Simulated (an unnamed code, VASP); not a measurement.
**Ga2Sb2CO: VASP beside the unnamed code**

INCAR

```
SYSTEM = Ga2Sb2CO
PREC = Accurate ; ENCUT = 520
EDIFF = 1E-6 ; ISMEAR = 0
SIGMA = 0.1 ; LREAL = .False.
LASPH = .True. ; NELM = 60
ALGO = Normal ; ISIF = 2
LWAVE = .False. ; LCHARG = .True.
LDIPOL = .True. ; IDIPOL = 3
DIPOL = 0.5 0.5 0.353 ; GGA = PE
IVDW = 12 ; LELF = .True.
LVHAR = .True. ; LVACPOTAV = .True.
NBANDS = 32
```

KPOINTS

```
Automatic mesh
0
Gamma
  6 6 1
  0 0 0
```

File POSCAR:

```
Ga2Sb2CO
1.0
    4.3343814621      0.0000000000      0.0000000000
   -2.1671907311      3.7536844559      0.0000000000
    0.0000000000      0.0000000000     23.3197422777
Sb Ga O C
2 2 1 1
Direct
    0.0000000000      0.0000000000      0.1715284823
    0.3333333333      0.6666666667      0.3301590654
    0.3333333333      0.6666666667      0.2094685204
    0.6666666667      0.3333333333      0.3632005095
    0.7777777778      0.5555555556      0.4961350833
    0.7777777778      0.5555555556      0.5454495220
```

Input for the unnamed code:

```yaml
crystal:
  lattice:
    - [4.3343814621, 0.0, 0.0]
    - [-2.1671907311, 3.7536844559, 0.0]
    - [0.0, 0.0, 23.3197422777]
  atoms:
    - { symbol: Sb, position: [0.0, 0.0, 0.1715284823] }
    - { symbol: Ga, position: [0.3333333333, 0.6666666667, 0.2094685204] }
    - { symbol: Sb, position: [0.3333333333, 0.6666666667, 0.3301590654] }
    - { symbol: Ga, position: [0.6666666667, 0.3333333333, 0.3632005095] }
    - { symbol: O, position: [0.7777777778, 0.5555555556, 0.4961350833] }
    - { symbol: C, position: [0.7777777778, 0.5555555556, 0.545449522] }
basis:
  ecutwfc: 420
kpoints:
  mp_grid: { grid: [6, 6, 1] }
hamiltonian:
  xc: pbe
  pseudopotentials: { kind: paw, paw: { folder: soft_1 } }
  dispersion: d3bj
scf:
  occupations: { method: gaussian, width: 0.1 }
output:
  forces: true
  eigenvalues: true
efield:
  axis: 3
  dipole_correction: true
  ramp_width: 0.04
```

Alike in both runs: task single point; functional PBE; dispersion D3(BJ); k mesh 6 × 6 × 1; occupations gaussian, width 0.1 eV; no spin polarisation.

|  | VASP | unnamed code |
| --- | --- | --- |
| version | VASP 6.6.1 | unnamed code |
| potentials or method | VASP PAW PBE potentials, release 64 (Sb, Ga_d, O, C) | scalar-relativistic, plane waves, PAW |
| plane-wave cutoff (eV) | 520 | 420 |
| valence electrons in the cell | 46 | 66 |

|  | VASP | unnamed code | unnamed code less VASP |
| --- | --- | --- | --- |
| gap on the k mesh at the Fermi level (eV) | 0.06 | 0.05 | -0.004 |
| least direct gap on the mesh (eV) | 0.10 | 0.10 | +0.004 |
| rms of the force components (eV/Å) | 0.231 | 0.500 | +0.2684 |

One of these differences is far larger than is usual between the two programs; its cause wasn't traced. VASP's potentials hold 46 valence electrons a cell and the unnamed code's 66, so a difference there can come from the potentials and not from the codes.

Spin-orbit coupling is off throughout. Noted on VASP's run: the standard files for N, O and F lose accuracy on very short bonds.

Cost of the runs:

|  | VASP | unnamed code |
| --- | --- | --- |
| wall time | not given | 21 s |
| run on | 1 core | 1 thread |
| processor | AMD EPYC 9R45 (Zen 5) | Arm Neoverse V2 |
| launch command | `mpirun -np 1 vasp_std > vasp.out` | `dft run input.yaml --threads 1 --pin off --max-ram 3072MiB --backend cpu --events-out ev --progress --plain --runs-dir out` |

Each run was timed once on a shared host, so it is rough. A run may also have computed things that aren't shown. The unnamed code was a development build. These times show the scale of the cost.
